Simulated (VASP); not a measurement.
# Te (Im-3m) in VASP: single point with LDA

Aim: the single point of Te with LDA.

Program: VASP 6.6.1. These are calculated values, not measurements. Logs are shortened: lines on timing, memory, paths and dates and some standing lists are left out, and cuts for length are marked.

**1. The cell of the first run**

It takes space group Im-3m (No. 229, cubic). Conventional cell: a = 3.311 Å, b = 3.311 Å, c = 3.311 Å, α = 90.00°, β = 90.00°, γ = 90.00°. Within 3.8 Å of Te (site symmetry m-3m) lie 14 Te at 2.87 to 3.31 Å.

This isn't the form of Te at room conditions, which is trigonal, of chains.

**2. Single point, LDA (18.14 Å³/atom)**

The input, POSCAR:

```
Te
1.0
   -1.6553194919      1.6553194919      1.6553194919
    1.6553194919     -1.6553194919      1.6553194919
    1.6553194919      1.6553194919     -1.6553194919
Te
1
Direct
    0.0000000000      0.0000000000      0.0000000000
```

The input, INCAR.step1:

```
PREC     = Accurate       # precision mode
ENCUT    = 520            # plane-wave cutoff, eV
EDIFF    = 1E-7           # SCF threshold, eV
ISMEAR   = -1             # smearing method
SIGMA    = 0.1            # smearing width, eV
LREAL    = F              # projectors in reciprocal space
LASPH    = T              # aspherical terms in the spheres
NELM     = 80             # most SCF steps
ALGO     = Normal         # electronic algorithm
ISIF     = 2              # what is computed and relaxed
LWAVE    = F              # write WAVECAR
LCHARG   = T              # write CHGCAR
NBANDS   = 9              # bands
```

The input, KPOINTS.step1:

```
Automatic mesh
0
Gamma
  15 15 15
```

The input, INCAR.step2:

```
PREC     = Accurate       # precision mode
ENCUT    = 520            # plane-wave cutoff, eV
EDIFF    = 1E-7           # SCF threshold, eV
ISMEAR   = -5             # smearing method
SIGMA    = 0.1            # smearing width, eV
LREAL    = F              # projectors in reciprocal space
LASPH    = T              # aspherical terms in the spheres
NELM     = 80             # most SCF steps
ALGO     = Normal         # electronic algorithm
ISIF     = 2              # what is computed and relaxed
LWAVE    = F              # write WAVECAR
LCHARG   = F              # write CHGCAR
LORBIT   = 11             # projections on sites
NBANDS   = 9              # bands
NEDOS    = 2001           # points of the DOS
ICHARG   = 11             # starting density
```

The input, KPOINTS.step2:

```
Automatic mesh
0
Gamma
  23 23 23
```

Potentials or basis: VASP PAW LDA potentials, release 64 (Te).

The run is started by

```bash
$ cat potpaw_LDA.64/Te/POTCAR > POTCAR
$ cp INCAR.step1 INCAR
$ cp KPOINTS.step1 KPOINTS
$ mpirun -np 1 vasp_std > vasp.out
$ cp INCAR.step2 INCAR
$ cp KPOINTS.step2 KPOINTS
$ mpirun -np 1 vasp_std > vasp.out
```

OUTCAR:

```text
PREC = Accurate
   ENCUT = 520
   EDIFF = 1E-7
   ISMEAR = -5
   LREAL = F
   LASPH = T
   NELM = 80
   ISIF = 2
   LORBIT = 11
   ICHARG = 11

 ion  position               nearest neighbor table
   1  0.000  0.000  0.000-

  LATTYP: Found a body centered cubic cell.
 ALAT       =     3.3106389838

  Lattice vectors:

 A1 = (  -1.6553194919,   1.6553194919,   1.6553194919)
 A2 = (   1.6553194919,  -1.6553194919,   1.6553194919)
 A3 = (   1.6553194919,   1.6553194919,  -1.6553194919)

Analysis of symmetry for initial positions (statically):
=====================================================================
 Subroutine PRICEL returns:
 Original cell was already a primitive cell.

 Routine SETGRP: Setting up the symmetry group for a
 body centered cubic supercell.

 Subroutine GETGRP returns: Found 48 space group operations
 (whereof 48 operations were pure point group operations)
 out of a pool of 48 trial point group operations.

The static configuration has the point symmetry O_h .

Analysis of symmetry for dynamics (positions and initial velocities):
=====================================================================
 Subroutine PRICEL returns:
 Original cell was already a primitive cell.

 Routine SETGRP: Setting up the symmetry group for a
 body centered cubic supercell.

 Subroutine GETGRP returns: Found 48 space group operations
 (whereof 48 operations were pure point group operations)
 out of a pool of 48 trial point group operations.

The dynamic configuration has the point symmetry O_h .

 Subroutine INISYM returns: Found 48 space group operations
 (whereof 48 operations are pure point group operations),
 and found     1 'primitive' translations

----------------------------------------------------------------------------------------

                                     Primitive cell

  volume of cell :      18.1428

  direct lattice vectors                    reciprocal lattice vectors
    -1.655319492  1.655319492  1.655319492     0.000000000  0.302056493  0.302056493
     1.655319492 -1.655319492  1.655319492     0.302056493  0.000000000  0.302056493
     1.655319492  1.655319492 -1.655319492     0.302056493  0.302056493  0.000000000

  length of vectors
     2.867097463  2.867097463  2.867097463     0.427172389  0.427172389  0.427172389

  position of ions in fractional coordinates (direct lattice)
     0.000000000  0.000000000  0.000000000

  ion indices of the primitive-cell ions
   primitive index   ion index
                 1           1

----------------------------------------------------------------------------------------

 KPOINTS: Automatic mesh

Automatic generation of k-mesh.
 Grid dimensions read from file:
 generate k-points for:   23   23   23

 Generating k-lattice:

  Cartesian coordinates                     Fractional coordinates (reciprocal lattice)
     0.000000000  0.013132891  0.013132891     0.043478261  0.000000000  0.000000000
     0.013132891  0.000000000  0.013132891     0.000000000  0.043478261  0.000000000
     0.013132891  0.013132891  0.000000000     0.000000000  0.000000000  0.043478261

  Length of vectors
     0.018572713  0.018572713  0.018572713

  Shift w.r.t. Gamma in fractional coordinates (k-lattice)
     0.000000000  0.000000000  0.000000000

 TETIRR: Found  14515 inequivalent tetrahedra from    73002

 Subroutine IBZKPT returns following result:
 ===========================================

 Found    364 irreducible k-points:

 Following reciprocal coordinates:
            Coordinates               Weight
  0.000000  0.000000  0.000000      1.000000
  0.043478  0.000000  0.000000     12.000000
  0.086957  0.000000  0.000000     12.000000
  0.130435  0.000000  0.000000     12.000000
  0.173913  0.000000  0.000000     12.000000
  0.217391  0.000000  0.000000     12.000000
[... 16 lines left out ...]
  0.478261  0.043478  0.000000     24.000000
  0.086957  0.086957  0.000000     24.000000
 [... further k-points ...]
   k-points           NKPTS =    364   k-points in BZ     NKDIM =    364   number of bands    NBANDS=      9
   number of dos      NEDOS =   2001   number of ions     NIONS =      1
   total plane-waves  NPLWV =  13824
   dimension x,y,z NGX =    24 NGY =   24 NGZ =   24
   dimension x,y,z NGXF=    48 NGYF=   48 NGZF=   48
   ions per type =               1
   NGX,Y,Z   is equivalent  to a cutoff of  13.92, 13.92, 13.92 a.u.
   NGXF,Y,Z  is equivalent  to a cutoff of  27.83, 27.83, 27.83 a.u.
 SYSTEM =  unknown system
   PREC   = accura    normal or accurate (medium, high low for compatibility)
   ISTART =      0    job   : 0-new  1-cont  2-samecut
   ICHARG =     11    charge: 1-file 2-atom 10-const
   ISPIN  =      1    spin polarized calculation?
   LNONCOLLINEAR =      F non collinear calculations
   LSORBIT =      F    spin-orbit coupling
   LASPH  =      T    aspherical Exc in radial PAW
   ENCUT  =  520.0 eV  38.22 Ry    6.18 a.u.   5.33  5.33  5.33*2*pi/ulx,y,z
   NELM   =     80;   NELMIN=  2; NELMDL=  0     # of ELM steps
   EDIFF  = 0.1E-06   stopping-criterion for ELM
   LREAL  =      F    real-space projection
   EDIFFG = 0.1E-05   stopping-criterion for IOM
   NSW    =      0    number of steps for IOM
   IBRION =     -1    ionic relax: 0-MD 1-quasi-New 2-CG
   NFREE  =      0    steps in history (QN), initial steepest desc. (CG)
   ISIF   =      2    stress and relaxation
   ISYM   =      2    0-nonsym 1-usesym 2-fastsym
   POTIM  = 0.5000    time-step for ionic-motion
   TEBEG  =    0.0;   TEEND  =   0.0 temperature during run
   PSTRESS=    0.0 pullay stress
   NELECT =       6.0000    total number of electrons
   NUPDOWN=      -1.0000    fix difference up-down
   EMIN   =  10.00;   EMAX   =-10.00  energy-range for DOS
   EFERMI =   0.00;   METHOD = LEGACY
   ISMEAR =    -5;   SIGMA  =   0.10  broadening in eV -4-tet -1-fermi 0-gaus
   EFERMI_NEDOS =   21; number of points for ismear=-14 and -15
   IALGO  =     38    algorithm
   IMIX   =      4    mixing-type and parameters
     AMIX     =   0.40;   BMIX     =  1.00
     AMIX_MAG =   1.60;   BMIX_MAG =  1.00
  volume/ion in A,a.u.               =      18.14       122.43
  Fermi-wavevector in a.u.,A,eV,Ry     =   1.132114  2.139385 17.438338  1.281682
  Thomas-Fermi vector in A             =   2.268814
   LORBIT       =     11    0 simple, 1 ext, 2 COOP (PROOUT), +10 PAW based schemes
   GGA     = CA    functional components
   LHFCALC =     F    Hartree Fock is set to
   AEXX    =    0.0000 exact exchange contribution
   IVDW    =     0    specifies the selected vdW correction
   LEPSILON=     F    determine dielectric tensor
   LRPA    =     F    only Hartree local field effects (RPA)
 non-spin polarized calculation
 Fermi weights with tetrahedron method with Bloechl corrections
  energy-cutoff  :      520.00
  volume of cell :       18.14
 maximum number of plane-waves:       497
 NGX is ok and might be reduce to    24

 number of electron       5.9999999 magnetization

 Free energy of the ion-electron system (eV)
  ---------------------------------------------------
  ext. energy  EPLUGINS =         0.00000000
  ---------------------------------------------------
  free energy    TOTEN  =        -2.39091318 eV

  energy without entropy =       -2.39091318  energy(sigma->0) =       -2.39091318

 E-fermi :  15.6212     XC(G=0): -12.2781

 val. band max:       15.6615900557   @ k =  -0.1739   0.2174   0.0870
 cond. band min:      15.3918808545   @ k =  -0.2174   0.2174   0.2174
 fundamental gap:     -0.2697092012
 Fermi energy:        15.6212114482

 k-point     1 :       0.0000    0.0000    0.0000
  band No.  band energies     occupation
      1      -3.0908      2.00000
      2      21.6247      0.00000
      3      21.6247      0.00000
      4      21.6247      0.00000
      5      26.4847      0.00000
      6      26.4847      0.00000
      7      26.4847      0.00000
      8      26.7734      0.00000
      9      26.7734      0.00000

 k-point     2 :       0.0435    0.0000    0.0000
  band No.  band energies     occupation
      1      -3.0366      2.00000
      2      21.1366      0.00000
      3      21.3748      0.00000
      4      21.5547      0.00000
      5      25.7248      0.00000
      6      25.7657      0.00000
      7      26.6104      0.00000
      8      26.7791      0.00000
      9      27.3804      0.00000

 k-point     3 :       0.0870    0.0000    0.0000
  band No.  band energies     occupation
      1      -2.8736      2.00000
      2      19.8864      0.00000
      3      20.7615      0.00000
      4      21.3463      0.00000
      5      24.9321      0.00000
      6      25.0053      0.00000
      7      26.3689      0.00000
      8      27.5278      0.00000
      9      27.5817      0.00000

 k-point     4 :       0.1304    0.0000    0.0000
  band No.  band energies     occupation
      1      -2.6021      2.00000
      2      18.2505     -0.00018
      3      19.9937      0.00000
      4      21.0138      0.00000
      5      24.2793      0.00000
      6      24.3247      0.00000
      7      26.2786      0.00000
      8      27.8855      0.00000
      9      28.5240      0.00000
[... 205 lines left out ...]
 k-point    22 :       0.4348    0.0435    0.0000
  band No.  band energies     occupation
      1       2.6050      2.00000
      2       6.2202      2.00000
      3      15.6233      1.25180
      4      18.0674      0.00000
      5      21.9005      0.00000
      6      22.4278      0.00000
      7      29.8620      0.00000
      8      31.3515      0.00000
      9      32.9907      0.00000

 k-point    23 :       0.4783    0.0435    0.0000
  band No.  band energies     occupation
      1       3.0734      2.00000
      2       5.6465      2.00000
      3      15.5584      1.77694
      4      18.0205      0.00000
      5      21.8660      0.00000
      6      22.3945      0.00000
      7      30.3549      0.00000
      8      31.1299      0.00000
      9      33.2986      0.00000

 k-point    24 :       0.0870    0.0870    0.0000
  band No.  band energies     occupation
      1      -2.4393      2.00000
      2      17.7759     -0.00629
      3      19.2031      0.00000
      4      20.4122      0.00000
      5      24.3996      0.00000
      6      24.6121      0.00000
      7      26.2859      0.00000
      8      27.9538      0.00000
      9      29.1840      0.00000

 [... further k-points ...]

------------------------ aborting loop because EDIFF is reached ----------------------------------------

  FORCE on cell =-STRESS in cart. coord.  units (eV):
  Direction    XX          YY          ZZ          XY          YZ          ZX
  --------------------------------------------------------------------------------------
  -------------------------------------------------------------------------------------
  Total        7.3236358      7.3236358      7.3236358      0.0000000     -0.0000000     -0.0000000
  in kB      646.7431605    646.7431605    646.7431605      0.0000000     -0.0000000     -0.0000000
  external PRESSURE =     646.7431605 kB  Pullay stress =       0.0000000 kB

 VOLUME and BASIS-vectors are now :
 -----------------------------------------------------------------------------
  energy-cutoff  :      520.00
  volume of cell :       18.14
      direct lattice vectors                 reciprocal lattice vectors
    -1.655319492  1.655319492  1.655319492     0.000000000  0.302056493  0.302056493
     1.655319492 -1.655319492  1.655319492     0.302056493  0.000000000  0.302056493
     1.655319492  1.655319492 -1.655319492     0.302056493  0.302056493  0.000000000

 POSITION                                       TOTAL-FORCE (eV/Angst)
 -----------------------------------------------------------------------------------
      0.00000      0.00000      0.00000         0.000000      0.000000     -0.000000
 -----------------------------------------------------------------------------------
    total drift:                               -0.000000     -0.000000      0.000000

  FREE ENERGIE OF THE ION-ELECTRON SYSTEM (eV)
  ---------------------------------------------------
  free  energy   TOTEN  =        -2.3909131831 eV

  energy  without entropy=       -2.3909131831  energy(sigma->0) =       -2.39091318

 total charge

# of ion       s       p       d       tot
------------------------------------------
    1        1.462   1.958   0.174   3.594
```

Run time: 2 min. Hardware: 1 thread of AMD EPYC 7R43 (Zen 3), shared host; peak memory 0.16 GiB.

Results:

```yaml
Valence_electrons_inside_the_program's_atomic_spheres: Te 3.59
```

Caveat: spin-orbit coupling is left out, which moves the levels of the heavy elements.
